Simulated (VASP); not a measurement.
Runs of VASP 6.6.1 on MoS2. The cell holds a slab with vacuum, 6 atoms: a = 3.185 Å, b = 3.185 Å, c = 21.671 Å, α = 90.00°, β = 90.00°, γ = 120.00°. 

```csv
k mesh,gap on the mesh (eV),largest force (eV/Å)
4 × 4 × 1,(a),0.39
7 × 7 × 1,1.47,0.36
6 × 6 × 1,1.24,0.36
5 × 5 × 1,1.45,0.36
```

Alike in all rows: task single point; level LDA; potentials or basis VASP PAW LDA potentials, release 64 (Mo_sv, S); no spin polarisation; cell as given; cutoff (eV) 500; smearing methfessel-paxton 0.1 eV.

Fill in the values left out.

(a) 1.65.

Caveats: some runs use coarse meshes; there is no dipole correction, which matters where the two faces differ.

A k mesh can miss the band edges, and the runs leave out spin-orbit coupling on Mo.

Time and hardware: 4 timed runs behind this (LDA single point; inputs of 6 atoms) took 20 to 63 s of wall time each, on one MPI rank of Intel Xeon 8481C. The hosts were shared, so the times are rough.
